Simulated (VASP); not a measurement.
Wanted: the native input for a VASP 6.6.1 run.

```yaml
Task: single point
Functional: PBE
Dispersion: D3(BJ)
Potentials_or_basis: VASP PAW PBE potentials, release 64 (In_d, Sb)
Cutoff: 400 eV
k_mesh: 6 × 6 × 1
Occupations: gaussian, width 0.05 eV
Spin: no spin polarisation
Dipole_correction: yes
Further_INCAR_settings: ALGO = Normal; EDIFF = 1e-06; NBANDS = 26; NELMDL = -8
```

The structure of InSb lies in POSCAR:

```
InSb
1.0
    4.6453220799      0.0000000000      0.0000000000
   -2.3226610400      4.0229669299      0.0000000000
    0.0000000000      0.0000000000     19.0491156800
In Sb
2 2
Direct
    0.3333333333      0.6666666667      0.2825916515
    0.3333333333      1.1666666667      0.4740348958
    0.6666666667      0.3333333334      0.2362314385
    0.6666666667      0.8333333334      0.4284031854
```

This cell differs from its parent crystal: layers slid over each other, then relaxed in part.

One way to write it, as run:

INCAR

```
  PREC = Accurate
  ENCUT = 400
  EDIFF = 1E-6
  ISMEAR = 0
  SIGMA = 0.05
  LREAL = False
  LASPH = True
  NELM = 120
  ALGO = Normal
  ISIF = 2
  LWAVE = False
  LCHARG = True
  LDIPOL = True
  IDIPOL = 3
  DIPOL = 0.5 0.5 0.355
  GGA = PE
  IVDW = 12
  LELF = True
  LVHAR = True
  LVACPOTAV = True
  NBANDS = 26
  GGA_COMPAT = False
  NELMDL = -8
```

KPOINTS

```
regular mesh
0
Gamma
  6 6 1
```

Potentials or basis: VASP PAW PBE potentials, release 64 (In_d, Sb).

Run with:

```bash
$ cat potpaw_PBE.64/In_d/POTCAR potpaw_PBE.64/Sb/POTCAR > POTCAR
$ mpirun -np 1 vasp_std > vasp.out
```

Results of the run:

The largest force is 0.327 eV/Å. The band gap on the k mesh is 0.36 eV and the dispersion energy per atom is -0.226 eV.

Caveat: the cell differs from its parent crystal (layers slid over each other, then relaxed in part); semilocal functionals underestimate gaps, and a narrow one can read as zero; spin-orbit coupling is left out, which moves the levels of the heavy elements.

Wall time 110 s on 1 thread of Intel Xeon 8481C, with other jobs on the host, peak memory 0.37 GiB.
